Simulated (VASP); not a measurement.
# KF in VASP: single point with PBEsol

Aim: the single point of KF with PBEsol.

Program: VASP 6.6.1. These are calculated values, not measurements. Logs are shortened: lines on timing, memory, paths and dates and some standing lists are left out, and cuts for length are marked.

### 1 The cell of the first run

The cell holds a slab with vacuum, 12 atoms: a = 3.752 Å, b = 3.752 Å, c = 26.265 Å, α = 90.00°, β = 90.00°, γ = 90.00°.

### 2 Single point, PBEsol

Contents of INCAR:

```
PREC = Accurate
ENCUT = 520
EDIFF = 1E-7
ISMEAR = -1
SIGMA = 0.05
LREAL = False
LASPH = True
NELM = 100
ALGO = Normal
ISIF = 2
LWAVE = False
LCHARG = False
GGA = PS
NBANDS = 60
```

Contents of KPOINTS:

```
regular mesh
0
Gamma
  6 6 1
```

Contents of POSCAR:

```
KF
1.0
    2.6529820000      2.6529820000      0.0000000000
   -2.6529820000      2.6529820000      0.0000000000
    0.0000000000      0.0000000000     26.2649100000
F K
6 6
Direct
    0.4966220000      0.4975680000      0.2491460000
    0.4983980000      0.4990100000      0.4499810000
    0.4986450000      0.5038200000      0.6522370000
    0.9972760000      0.9993870000      0.3478300000
    0.9990070000      0.0002160000      0.5503270000
    0.9954710000      0.0042640000      0.7511160000
    0.9962350000      0.9979450000      0.2479230000
    0.9964040000      0.9993260000      0.4494650000
    0.9980460000      0.0004050000      0.6516700000
    0.4968920000      0.4984280000      0.3485720000
    0.4968640000      0.4999110000      0.5508060000
    0.4986660000      0.5015350000      0.7522090000
```

Potentials or basis: VASP PAW PBE potentials, release 64 (F, K_sv).

Launch:

```sh
> cat potpaw_PBE.64/F/POTCAR potpaw_PBE.64/K_sv/POTCAR > POTCAR
> mpirun -np 1 vasp_std > vasp.out
```

OUTCAR:

```text
PREC = Accurate
   ENCUT = 520
   EDIFF = 1E-7
   ISMEAR = -1
   LREAL = False
   LASPH = True
   NELM = 100
   ISIF = 2
   GGA = PS

 ion  position               nearest neighbor table
   1  0.497  0.498  0.249-  10 2.61   7 2.65   7 2.65   7 2.65   7 2.66
   2  0.498  0.499  0.450-   8 2.65  11 2.65   8 2.65   8 2.66   8 2.66  10 2.66
   3  0.499  0.504  0.652-  12 2.63   9 2.64   9 2.65   9 2.66   9 2.66  11 2.66
   4  0.997  0.999  0.348-   7 2.62  10 2.65  10 2.65  10 2.65  10 2.66   8 2.67
   5  0.999  0.000  0.550-  11 2.65  11 2.65   8 2.65  11 2.66  11 2.66   9 2.66
   6  0.995  0.004  0.751-   9 2.61  12 2.64  12 2.65  12 2.65  12 2.67
   7  0.996  0.998  0.248-   4 2.62   1 2.65   1 2.65   1 2.65   1 2.66  10 3.74  10 3.74  10 3.75
                            10 3.75
   8  0.996  0.999  0.449-   2 2.65   2 2.65   5 2.65   2 2.66   2 2.66   4 2.67  10 3.75  10 3.75
                            10 3.75  10 3.75  11 3.76  11 3.76  11 3.76  11 3.76
   9  0.998  0.000  0.652-   6 2.61   3 2.64   3 2.65   3 2.66   5 2.66   3 2.66  12 3.74  12 3.74
                            12 3.74  11 3.75  12 3.75  11 3.75  11 3.75  11 3.75
  10  0.497  0.498  0.349-   1 2.61   4 2.65   4 2.65   4 2.65   4 2.66   2 2.66   7 3.74   7 3.74
                             7 3.75   8 3.75   7 3.75   8 3.75   8 3.75   8 3.75
  11  0.497  0.500  0.551-   5 2.65   5 2.65   2 2.65   5 2.66   5 2.66   3 2.66   9 3.75   9 3.75
                             9 3.75   9 3.75   8 3.76   8 3.76   8 3.76   8 3.76
  12  0.499  0.502  0.752-   3 2.63   6 2.64   6 2.65   6 2.65   6 2.67   9 3.74   9 3.74   9 3.74
                             9 3.75

  LATTYP: Found a simple tetragonal cell.
 ALAT       =     3.7518831251
 C/A-ratio  =     7.0004606018

  Lattice vectors:

 A1 = (   2.6529820000,   2.6529820000,   0.0000000000)
 A2 = (  -2.6529820000,   2.6529820000,   0.0000000000)
 A3 = (   0.0000000000,   0.0000000000,  26.2649100000)

Analysis of symmetry for initial positions (statically):
=====================================================================
 Subroutine PRICEL returns:
 Original cell was already a primitive cell.

 Routine SETGRP: Setting up the symmetry group for a
 simple tetragonal supercell.

 Subroutine GETGRP returns: Found  1 space group operations
 (whereof  1 operations were pure point group operations)
 out of a pool of 16 trial point group operations.

The static configuration has the point symmetry C_1 .

Analysis of symmetry for dynamics (positions and initial velocities):
=====================================================================
 Subroutine PRICEL returns:
 Original cell was already a primitive cell.

 Routine SETGRP: Setting up the symmetry group for a
 simple tetragonal supercell.

 Subroutine GETGRP returns: Found  1 space group operations
 (whereof  1 operations were pure point group operations)
 out of a pool of 16 trial point group operations.

The dynamic configuration has the point symmetry C_1 .

 Subroutine INISYM returns: Found  1 space group operations
 (whereof  1 operations are pure point group operations),
 and found     1 'primitive' translations

----------------------------------------------------------------------------------------

                                     Primitive cell

  volume of cell :     369.7213

  direct lattice vectors                    reciprocal lattice vectors
     2.652982000  2.652982000  0.000000000     0.188467166  0.188467166  0.000000000
    -2.652982000  2.652982000  0.000000000    -0.188467166  0.188467166  0.000000000
     0.000000000  0.000000000 26.264910000     0.000000000  0.000000000  0.038073612

  length of vectors
     3.751883125  3.751883125 26.264910000     0.266532823  0.266532823  0.038073612

  position of ions in fractional coordinates (direct lattice)
     0.496622000  0.497568000  0.249146000
     0.498398000  0.499010000  0.449981000
     0.498645000  0.503820000  0.652237000
     0.997276000  0.999387000  0.347830000
     0.999007000  0.000216000  0.550327000
     0.995471000  0.004264000  0.751116000
     0.996235000  0.997945000  0.247923000
     0.996404000  0.999326000  0.449465000
     0.998046000  0.000405000  0.651670000
     0.496892000  0.498428000  0.348572000
     0.496864000  0.499911000  0.550806000
     0.498666000  0.501535000  0.752209000

  ion indices of the primitive-cell ions
   primitive index   ion index
                 1           1
                 2           2
                 3           3
                 4           4
                 5           5
                 6           6
                 7           7
                 8           8
                 9           9
                10          10
                11          11
                12          12

----------------------------------------------------------------------------------------

 KPOINTS: regular mesh

Automatic generation of k-mesh.
 Grid dimensions read from file:
 generate k-points for:    6    6    1

 Generating k-lattice:

  Cartesian coordinates                     Fractional coordinates (reciprocal lattice)
     0.031411194  0.031411194  0.000000000     0.166666667  0.000000000  0.000000000
    -0.031411194  0.031411194  0.000000000     0.000000000  0.166666667  0.000000000
     0.000000000  0.000000000  0.038073612     0.000000000  0.000000000  1.000000000

  Length of vectors
     0.044422137  0.044422137  0.038073612

  Shift w.r.t. Gamma in fractional coordinates (k-lattice)
     0.000000000  0.000000000  0.000000000

 Subroutine IBZKPT returns following result:
 ===========================================

 Found     20 irreducible k-points:

 Following reciprocal coordinates:
            Coordinates               Weight
  0.000000  0.000000  0.000000      1.000000
  0.166667  0.000000  0.000000      2.000000
  0.000000  0.166667  0.000000      2.000000
  0.333333  0.000000  0.000000      2.000000
  0.000000  0.333333  0.000000      2.000000
  0.500000  0.000000  0.000000      1.000000
[... 12 lines left out ...]
 -0.333333  0.500000  0.000000      2.000000
  0.500000  0.500000  0.000000      1.000000
   k-points           NKPTS =     20   k-points in BZ     NKDIM =     20   number of bands    NBANDS=     60
   number of dos      NEDOS =    301   number of ions     NIONS =     12
   total plane-waves  NPLWV = 153664
   dimension x,y,z NGX =    28 NGY =   28 NGZ =  196
   dimension x,y,z NGXF=    56 NGYF=   56 NGZF=  392
   ions per type =               6   6
   NGX,Y,Z   is equivalent  to a cutoff of  12.41, 12.41, 12.41 a.u.
   NGXF,Y,Z  is equivalent  to a cutoff of  24.81, 24.81, 24.81 a.u.
 SYSTEM =  unknown system
   PREC   = accura    normal or accurate (medium, high low for compatibility)
   ISTART =      0    job   : 0-new  1-cont  2-samecut
   ICHARG =      2    charge: 1-file 2-atom 10-const
   ISPIN  =      1    spin polarized calculation?
   LNONCOLLINEAR =      F non collinear calculations
   LSORBIT =      F    spin-orbit coupling
   LASPH  =      T    aspherical Exc in radial PAW
   ENCUT  =  520.0 eV  38.22 Ry    6.18 a.u.   6.98  6.98 48.84*2*pi/ulx,y,z
   NELM   =    100;   NELMIN=  2; NELMDL= -5     # of ELM steps
   EDIFF  = 0.1E-06   stopping-criterion for ELM
   LREAL  =      F    real-space projection
   EDIFFG = 0.1E-05   stopping-criterion for IOM
   NSW    =      0    number of steps for IOM
   IBRION =     -1    ionic relax: 0-MD 1-quasi-New 2-CG
   NFREE  =      0    steps in history (QN), initial steepest desc. (CG)
   ISIF   =      2    stress and relaxation
   ISYM   =      2    0-nonsym 1-usesym 2-fastsym
   POTIM  = 0.5000    time-step for ionic-motion
   TEBEG  =    0.0;   TEEND  =   0.0 temperature during run
   PSTRESS=    0.0 pullay stress
   NELECT =      96.0000    total number of electrons
   NUPDOWN=      -1.0000    fix difference up-down
   EMIN   =  10.00;   EMAX   =-10.00  energy-range for DOS
   EFERMI =   0.00;   METHOD = LEGACY
   ISMEAR =    -1;   SIGMA  =   0.05  broadening in eV -4-tet -1-fermi 0-gaus
   EFERMI_NEDOS =   21; number of points for ismear=-14 and -15
   IALGO  =     38    algorithm
   IMIX   =      4    mixing-type and parameters
     AMIX     =   0.40;   BMIX     =  1.00
     AMIX_MAG =   1.60;   BMIX_MAG =  1.00
  volume/ion in A,a.u.               =      30.81       207.92
  Fermi-wavevector in a.u.,A,eV,Ry     =   1.044417  1.973661 14.841315  1.090806
  Thomas-Fermi vector in A             =   2.179168
   LORBIT       =      0    0 simple, 1 ext, 2 COOP (PROOUT), +10 PAW based schemes
   GGA     = PS    functional components
   LHFCALC =     F    Hartree Fock is set to
   AEXX    =    0.0000 exact exchange contribution
   IVDW    =     0    specifies the selected vdW correction
   LEPSILON=     F    determine dielectric tensor
   LRPA    =     F    only Hartree local field effects (RPA)
 non-spin polarized calculation
  energy-cutoff  :      520.00
  volume of cell :      369.72
 maximum number of plane-waves:     10008
   NGX = 13   NGY = 13   NGZ = 97

 number of electron      95.9999972 magnetization

 Free energy of the ion-electron system (eV)
  ---------------------------------------------------
  ext. energy  EPLUGINS =         0.00000000
  ---------------------------------------------------
  free energy    TOTEN  =       -50.78207588 eV

  energy without entropy =      -50.78207588  energy(sigma->0) =      -50.78207588

 E-fermi :  -2.7728     XC(G=0):  -5.6033

 val. band max:       -4.0091082934   @ k =   0.0000   0.0000   0.0000
 cond. band min:       1.3434341828   @ k =   0.0000   0.0000   0.0000
 fundamental gap:      5.3525424762
 Fermi energy:        -2.7728222020

 k-point     1 :       0.0000    0.0000    0.0000
  band No.  band energies     occupation
      1     -30.2990      2.00000
      2     -30.2863      2.00000
      3     -30.0638      2.00000
      4     -30.0110      2.00000
      5     -29.9564      2.00000
      6     -29.9432      2.00000
[... 1249 lines left out ...]
     59       6.2375      0.00000
     60       6.2560      0.00000

------------------------ aborting loop because EDIFF is reached ----------------------------------------

  FORCE on cell =-STRESS in cart. coord.  units (eV):
  Direction    XX          YY          ZZ          XY          YZ          ZX
  --------------------------------------------------------------------------------------
  -------------------------------------------------------------------------------------
  Total       -0.8653774     -0.8678420      0.0199365     -0.0001217     -0.0184248      0.0103312
  in kB       -3.7500895     -3.7607695      0.0863943     -0.0005274     -0.0798433      0.0447698
  external PRESSURE =      -2.4748216 kB  Pullay stress =       0.0000000 kB

 VOLUME and BASIS-vectors are now :
 -----------------------------------------------------------------------------
  energy-cutoff  :      520.00
  volume of cell :      369.72
      direct lattice vectors                 reciprocal lattice vectors
     2.652982000  2.652982000  0.000000000     0.188467166  0.188467166  0.000000000
    -2.652982000  2.652982000  0.000000000    -0.188467166  0.188467166  0.000000000
     0.000000000  0.000000000 26.264910000     0.000000000  0.000000000  0.038073612

 POSITION                                       TOTAL-FORCE (eV/Angst)
 -----------------------------------------------------------------------------------
     -0.00251      2.63757      6.54380        -0.003007      0.000000     -0.029250
     -0.00162      2.64611     11.81871        -0.009895     -0.007051     -0.019813
     -0.01373      2.65952     17.13095         0.011308     -0.018171     -0.000031
     -0.00560      5.29711      9.13572         0.002679     -0.006929      0.013445
      2.64977      2.65092     14.45429        -0.008401     -0.009955      0.016649
      2.62965      2.65228     19.72799         0.022336      0.002316      0.024095
     -0.00454      5.29052      6.51168         0.003035      0.001562     -0.006337
     -0.00775      5.29464     11.80516         0.010312      0.007811      0.003976
      2.64672      2.64887     17.11605        -0.012170      0.016206     -0.018841
     -0.00407      2.64057      9.15521        -0.002586      0.005107      0.012537
     -0.00808      2.64443     14.46687         0.007864      0.011108     -0.006986
     -0.00761      2.65352     19.75670        -0.021476     -0.002005      0.010556
 -----------------------------------------------------------------------------------
    total drift:                               -0.002901     -0.001799     -0.000451

  FREE ENERGIE OF THE ION-ELECTRON SYSTEM (eV)
  ---------------------------------------------------
  free  energy   TOTEN  =       -50.7820758807 eV

  energy  without entropy=      -50.7820758807  energy(sigma->0) =      -50.78207588
```

It took 19 min on 1 thread of Intel Xeon 8481C, shared host; peak memory 0.55 GiB.

What came out:

- Free energy: -50.7821 eV
- Largest force: 0.033 eV/Å
- Band gap on the k mesh: 5.35 eV

Forces on the atoms (eV/Å):
```
F   -0.003  0.000 -0.029
F   -0.010 -0.007 -0.020
F    0.011 -0.018  0.000
F    0.003 -0.007  0.013
F   -0.008 -0.010  0.017
F    0.022  0.002  0.024
K    0.003  0.002 -0.006
K    0.010  0.008  0.004
K   -0.012  0.016 -0.019
K   -0.003  0.005  0.013
K    0.008  0.011 -0.007
K   -0.021 -0.002  0.011
```

Caveat: there is no dipole correction, which matters where the two faces differ; the PAW data sets were made with another functional, which shifts forces and pressure a little.
